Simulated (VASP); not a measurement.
# BiTe (P6_3/mmc) in VASP: notebook

Runs on BiTe. Level: PBE. Tasks: single point.

Everything below comes from runs of VASP 6.6.1. Logs are shortened: lines on timing, memory, paths and dates and some standing lists are left out, and cuts for length are marked.

## Step 1: The cell of the first run

Symmetry: P6_3/mmc, No. 194, hexagonal system. The conventional cell has a = 4.272 Å, b = 4.272 Å, c = 8.737 Å, α = 90.00°, β = 90.00°, γ = 120.00°. Within 4.3 Å of Bi (site symmetry -6m2) lie 6 Te at 3.29 Å and 6 Bi at 4.27 Å. Within 4.4 Å of Te (site symmetry -3m) lie 6 Bi at 3.29 Å and 8 Te at 4.27 to 4.37 Å.

## Step 2: Single point, PBE (34.52 Å³/atom)

The input, INCAR:

```
PREC = Accurate
ENCUT = 520
EDIFF = 1E-6
ISMEAR = 0
SIGMA = 0.05
LREAL = False
LASPH = True
NELM = 60
ALGO = Normal
ISIF = 2
LWAVE = False
LCHARG = False
GGA = PE
NBANDS = 29
```

The input, KPOINTS:

```
regular mesh
0
Gamma
  8 8 6
```

The input, POSCAR:

```
BiTe
1.0
    4.2720402441      0.0000000000      0.0000000000
   -2.1360201221      3.6996953774      0.0000000000
    0.0000000000      0.0000000000      8.7366695403
Bi Te
2 2
Direct
    0.3333333333      0.6666666667      0.2500000000
    0.6666666667      0.3333333333      0.7500000000
    0.0000000000      0.0000000000      0.0000000000
    0.0000000000      0.0000000000      0.5000000000
```

Potentials or basis: VASP PAW PBE potentials, release 64 (Bi_d, Te).

Started as:

```
> cat potpaw_PBE.64/Bi_d/POTCAR potpaw_PBE.64/Te/POTCAR > POTCAR
> mpirun -np 1 vasp_std > vasp.out
```

OUTCAR:

```text
PREC = Accurate
   ENCUT = 520
   EDIFF = 1E-6
   ISMEAR = 0
   LREAL = False
   LASPH = True
   NELM = 60
   ISIF = 2
   GGA = PE

 ion  position               nearest neighbor table
   1  0.333  0.667  0.250-   3 3.29   4 3.29   3 3.29   4 3.29   3 3.29   4 3.29
   2  0.667  0.333  0.750-   3 3.29   4 3.29   3 3.29   4 3.29   3 3.29   4 3.29
   3  0.000  0.000  0.000-   1 3.29   2 3.29   2 3.29   1 3.29   2 3.29   1 3.29
   4  0.000  0.000  0.500-   1 3.29   2 3.29   2 3.29   1 3.29   2 3.29   1 3.29

  LATTYP: Found a hexagonal cell.
 ALAT       =     4.2720402441
 C/A-ratio  =     2.0450812823

  Lattice vectors:

 A1 = (   4.2720402441,   0.0000000000,   0.0000000000)
 A2 = (  -2.1360201221,   3.6996953774,   0.0000000000)
 A3 = (   0.0000000000,   0.0000000000,   8.7366695403)

Analysis of symmetry for initial positions (statically):
=====================================================================
 Subroutine PRICEL returns:
 Original cell was already a primitive cell.

 Routine SETGRP: Setting up the symmetry group for a
 hexagonal supercell.

 Subroutine GETGRP returns: Found 24 space group operations
 (whereof 12 operations were pure point group operations)
 out of a pool of 24 trial point group operations.

The static configuration has the point symmetry D_3d.
 The point group associated with its full space group is D_6h.

Analysis of symmetry for dynamics (positions and initial velocities):
=====================================================================
 Subroutine PRICEL returns:
 Original cell was already a primitive cell.

 Routine SETGRP: Setting up the symmetry group for a
 hexagonal supercell.

 Subroutine GETGRP returns: Found 24 space group operations
 (whereof 12 operations were pure point group operations)
 out of a pool of 24 trial point group operations.

The dynamic configuration has the point symmetry D_3d.
 The point group associated with its full space group is D_6h.

 Subroutine INISYM returns: Found 24 space group operations
 (whereof 12 operations are pure point group operations),
 and found     1 'primitive' translations

----------------------------------------------------------------------------------------

                                     Primitive cell

  volume of cell :     138.0852

  direct lattice vectors                    reciprocal lattice vectors
     4.272040244  0.000000000  0.000000000     0.234080192  0.135146262  0.000000000
    -2.136020122  3.699695377  0.000000000     0.000000000  0.270292524  0.000000000
     0.000000000  0.000000000  8.736669540     0.000000000  0.000000000  0.114460092

  length of vectors
     4.272040244  4.272040244  8.736669540     0.270292524  0.270292524  0.114460092

  position of ions in fractional coordinates (direct lattice)
     0.333333333  0.666666667  0.250000000
     0.666666667  0.333333333  0.750000000
     0.000000000  0.000000000  0.000000000
     0.000000000  0.000000000  0.500000000

  ion indices of the primitive-cell ions
   primitive index   ion index
                 1           1
                 2           2
                 3           3
                 4           4

----------------------------------------------------------------------------------------

 KPOINTS: regular mesh

Automatic generation of k-mesh.
 Grid dimensions read from file:
 generate k-points for:    8    8    6

 Generating k-lattice:

  Cartesian coordinates                     Fractional coordinates (reciprocal lattice)
     0.029260024  0.016893283  0.000000000     0.125000000  0.000000000  0.000000000
     0.000000000  0.033786565  0.000000000     0.000000000  0.125000000  0.000000000
     0.000000000  0.000000000  0.019076682     0.000000000  0.000000000  0.166666667

  Length of vectors
     0.033786565  0.033786565  0.019076682

  Shift w.r.t. Gamma in fractional coordinates (k-lattice)
     0.000000000  0.000000000  0.000000000

 Subroutine IBZKPT returns following result:
 ===========================================

 Found     40 irreducible k-points:

 Following reciprocal coordinates:
            Coordinates               Weight
  0.000000  0.000000  0.000000      1.000000
  0.125000  0.000000  0.000000      6.000000
  0.250000  0.000000  0.000000      6.000000
  0.375000  0.000000  0.000000      6.000000
  0.500000  0.000000  0.000000      3.000000
  0.125000  0.125000  0.000000      6.000000
[... 16 lines left out ...]
  0.250000  0.000000  0.333333     12.000000
  0.375000  0.000000  0.333333     12.000000
 [... further k-points ...]
   k-points           NKPTS =     40   k-points in BZ     NKDIM =     40   number of bands    NBANDS=     29
   number of dos      NEDOS =    301   number of ions     NIONS =      4
   total plane-waves  NPLWV =  71680
   dimension x,y,z NGX =    32 NGY =   32 NGZ =   70
   dimension x,y,z NGXF=    64 NGYF=   64 NGZF=  140
   ions per type =               2   2
   NGX,Y,Z   is equivalent  to a cutoff of  12.45, 12.45, 13.32 a.u.
   NGXF,Y,Z  is equivalent  to a cutoff of  24.91, 24.91, 26.64 a.u.
 SYSTEM =  unknown system
   PREC   = accura    normal or accurate (medium, high low for compatibility)
   ISTART =      0    job   : 0-new  1-cont  2-samecut
   ICHARG =      2    charge: 1-file 2-atom 10-const
   ISPIN  =      1    spin polarized calculation?
   LNONCOLLINEAR =      F non collinear calculations
   LSORBIT =      F    spin-orbit coupling
   LASPH  =      T    aspherical Exc in radial PAW
   ENCUT  =  520.0 eV  38.22 Ry    6.18 a.u.   7.94  7.94 16.24*2*pi/ulx,y,z
   NELM   =     60;   NELMIN=  2; NELMDL= -5     # of ELM steps
   EDIFF  = 0.1E-05   stopping-criterion for ELM
   LREAL  =      F    real-space projection
   EDIFFG = 0.1E-04   stopping-criterion for IOM
   NSW    =      0    number of steps for IOM
   IBRION =     -1    ionic relax: 0-MD 1-quasi-New 2-CG
   NFREE  =      0    steps in history (QN), initial steepest desc. (CG)
   ISIF   =      2    stress and relaxation
   ISYM   =      2    0-nonsym 1-usesym 2-fastsym
   POTIM  = 0.5000    time-step for ionic-motion
   TEBEG  =    0.0;   TEEND  =   0.0 temperature during run
   PSTRESS=    0.0 pullay stress
   NELECT =      42.0000    total number of electrons
   NUPDOWN=      -1.0000    fix difference up-down
   EMIN   =  10.00;   EMAX   =-10.00  energy-range for DOS
   EFERMI =   0.00;   METHOD = LEGACY
   ISMEAR =     0;   SIGMA  =   0.05  broadening in eV -4-tet -1-fermi 0-gaus
   EFERMI_NEDOS =   21; number of points for ismear=-14 and -15
   IALGO  =     38    algorithm
   IMIX   =      4    mixing-type and parameters
     AMIX     =   0.40;   BMIX     =  1.00
     AMIX_MAG =   1.60;   BMIX_MAG =  1.00
  volume/ion in A,a.u.               =      34.52       232.96
  Fermi-wavevector in a.u.,A,eV,Ry     =   1.100970  2.080532 16.492100  1.212135
  Thomas-Fermi vector in A             =   2.237390
   LORBIT       =      0    0 simple, 1 ext, 2 COOP (PROOUT), +10 PAW based schemes
   GGA     = PE    functional components
   LHFCALC =     F    Hartree Fock is set to
   AEXX    =    0.0000 exact exchange contribution
   IVDW    =     0    specifies the selected vdW correction
   LEPSILON=     F    determine dielectric tensor
   LRPA    =     F    only Hartree local field effects (RPA)
 non-spin polarized calculation
 Gauss-broadening in eV      SIGMA  =   0.05
  energy-cutoff  :      520.00
  volume of cell :      138.09
 maximum number of plane-waves:      3748
 NGX is ok and might be reduce to    32

 number of electron      42.0000011 magnetization

 Free energy of the ion-electron system (eV)
  ---------------------------------------------------
  ext. energy  EPLUGINS =         0.00000000
  ---------------------------------------------------
  free energy    TOTEN  =       -14.22546243 eV

  energy without entropy =      -14.22149492  energy(sigma->0) =      -14.22347868

 E-fermi :   6.3713     XC(G=0):  -9.3858

 val. band max:        6.3671597202   @ k =   0.5000   0.0000   0.1667
 cond. band min:       6.3720299026   @ k =   0.3750   0.0000   0.0000
 fundamental gap:      0.0048701824
 Fermi energy:         6.3712577605

 k-point     1 :       0.0000    0.0000    0.0000
  band No.  band energies     occupation
      1     -16.9218      2.00000
      2     -16.9193      2.00000
      3     -16.9096      2.00000
      4     -16.9096      2.00000
      5     -16.9093      2.00000
      6     -16.9093      2.00000
[... 21 lines left out ...]
     28      12.1263      0.00000
     29      12.1381      0.00000

 k-point     2 :       0.1250    0.0000    0.0000
  band No.  band energies     occupation
      1     -16.9205      2.00000
      2     -16.9182      2.00000
      3     -16.9115      2.00000
      4     -16.9104      2.00000
      5     -16.9102      2.00000
      6     -16.9093      2.00000
[... 21 lines left out ...]
     28      11.4027      0.00000
     29      12.7414      0.00000

 k-point     3 :       0.2500    0.0000    0.0000
  band No.  band energies     occupation
      1     -16.9184      2.00000
      2     -16.9169      2.00000
      3     -16.9157      2.00000
      4     -16.9131      2.00000
      5     -16.9117      2.00000
      6     -16.9091      2.00000
[... 21 lines left out ...]
     28      11.9381      0.00000
     29      12.1516      0.00000

 k-point     4 :       0.3750    0.0000    0.0000
  band No.  band energies     occupation
      1     -16.9198      2.00000
      2     -16.9179      2.00000
      3     -16.9173      2.00000
      4     -16.9161      2.00000
      5     -16.9129      2.00000
      6     -16.9095      2.00000
[... 597 lines left out ...]
     28      11.6847      0.00000
     29      12.0397      0.00000

 k-point    23 :       0.2500    0.0000    0.3333
  band No.  band energies     occupation
      1     -16.9182      2.00000
      2     -16.9175      2.00000
      3     -16.9149      2.00000
      4     -16.9138      2.00000
      5     -16.9111      2.00000
      6     -16.9098      2.00000
[... 21 lines left out ...]
     28      11.4982      0.00000
     29      12.4556      0.00000

 k-point    24 :       0.3750    0.0000    0.3333
  band No.  band energies     occupation
      1     -16.9193      2.00000
      2     -16.9182      2.00000
      3     -16.9171      2.00000
      4     -16.9167      2.00000
      5     -16.9120      2.00000
      6     -16.9104      2.00000
[... 21 lines left out ...]
     28      11.4520      0.00000
     29      13.5814      0.00000

 [... further k-points ...]

------------------------ aborting loop because EDIFF is reached ----------------------------------------

  FORCE on cell =-STRESS in cart. coord.  units (eV):
  Direction    XX          YY          ZZ          XY          YZ          ZX
  --------------------------------------------------------------------------------------
  -------------------------------------------------------------------------------------
  Total       -1.3823334     -1.3823334     -1.4329118      0.0000000     -0.0000000      0.0000000
  in kB      -16.0389587    -16.0389587    -16.6258111      0.0000000     -0.0000000      0.0000000
  external PRESSURE =     -16.2345761 kB  Pullay stress =       0.0000000 kB

 VOLUME and BASIS-vectors are now :
 -----------------------------------------------------------------------------
  energy-cutoff  :      520.00
  volume of cell :      138.09
      direct lattice vectors                 reciprocal lattice vectors
     4.272040244  0.000000000  0.000000000     0.234080192  0.135146262  0.000000000
    -2.136020122  3.699695377  0.000000000     0.000000000  0.270292524  0.000000000
     0.000000000  0.000000000  8.736669540     0.000000000  0.000000000  0.114460092

 POSITION                                       TOTAL-FORCE (eV/Angst)
 -----------------------------------------------------------------------------------
     -0.00000      2.46646      2.18417         0.000000     -0.000000      0.000000
      2.13602      1.23323      6.55250        -0.000000      0.000000      0.000000
      0.00000      0.00000      0.00000         0.000000      0.000000      0.000000
      0.00000      0.00000      4.36833         0.000000      0.000000      0.000000
 -----------------------------------------------------------------------------------
    total drift:                                0.000000     -0.000000      0.000000

  FREE ENERGIE OF THE ION-ELECTRON SYSTEM (eV)
  ---------------------------------------------------
  free  energy   TOTEN  =       -14.2254624329 eV

  energy  without entropy=      -14.2214949185  energy(sigma->0) =      -14.22347868
```

It took 2.1 min on 1 thread of Intel Xeon Platinum 8559C (Emerald Rapids), shared host; peak memory 0.31 GiB.

What came out:

```
Free energy            : -14.2255 eV
Pressure               : -1.6 GPa
Band gap on the k mesh : zero (bands 21 and 22 overlap by 2.38 eV)
```

Caveat: spin-orbit coupling is left out, which moves the levels of the heavy elements.

## Step 3: Single point, PBE (35.52 Å³/atom)

This run uses another cell than the first one, of 35.52 Å³/atom.

The input, INCAR:

```
SYSTEM = BiTe
PREC = Accurate
ENCUT = 520
EDIFF = 1E-6
ISMEAR = 0
SIGMA = 0.05
LREAL = .False.
LASPH = .True.
NELM = 60
ALGO = Normal
ISIF = 2
LWAVE = .False.
LCHARG = .False.
GGA = PE
NBANDS = 29
```

The input, KPOINTS:

```
regular mesh
0
Gamma
  8 8 6
  0 0 0
```

The input, POSCAR:

```
BiTe
1.0
    4.3297214288      0.0000000000      0.0000000000
   -2.1648607144      3.7496487486      0.0000000000
    0.0000000000      0.0000000000      8.7507868975
Bi Te
2 2
Direct
    0.3333333333      0.6666666667      0.2500000000
    0.6666666667      0.3333333333      0.7500000000
    0.0000000000      0.0000000000      0.0000000000
    0.0000000000      0.0000000000      0.5000000000
```

Potentials or basis: VASP PAW PBE potentials, release 64 (Bi_d, Te).

Started as:

```
> cat potpaw_PBE.64/Bi_d/POTCAR potpaw_PBE.64/Te/POTCAR > POTCAR
> mpirun -np 1 vasp_std > vasp.out
```

Run time: 2.1 min. Hardware: 1 thread of Intel Xeon Platinum 8559C (Emerald Rapids), shared host; peak memory 0.32 GiB.

It converged, with:

| Quantity | Value |
| --- | --- |
| Free energy | -14.1743 eV |
| Pressure | -2.6 GPa |
| Band gap on the k mesh | zero (bands 21 and 22 overlap by 2.24 eV) |

Stress tensor (GPa, compression positive):
```
-2.56  0.00  0.00
 0.00 -2.56  0.00
 0.00  0.00 -2.68
```

Levels at points of the mesh, in eV from the Fermi level:
| k point | band 18 | band 19 | band 20 | band 21 | band 22 | band 23 | band 24 | band 25 |
| --- | --- | --- | --- | --- | --- | --- | --- | --- |
| (0.00, 0.00, 0.00) | -1.23 | -0.86 | -0.86 | 0.18 | 0.30 | 0.30 | 1.85 | 1.85 |
| (0.50, 0.00, 0.00) | -1.89 | -1.60 | -1.59 | -1.50 | -0.73 | -0.35 | 2.22 | 2.85 |
| (0.00, 0.00, 0.50) | -1.39 | -1.39 | -1.39 | 1.13 | 1.13 | 1.13 | 1.13 | 1.66 |
| (0.50, 0.00, 0.50) | -3.48 | -2.50 | -2.50 | 0.69 | 0.69 | 1.34 | 1.34 | 1.67 |

Caveat: spin-orbit coupling is left out, which moves the levels of the heavy elements.

(Continued in part 2 of 2.)
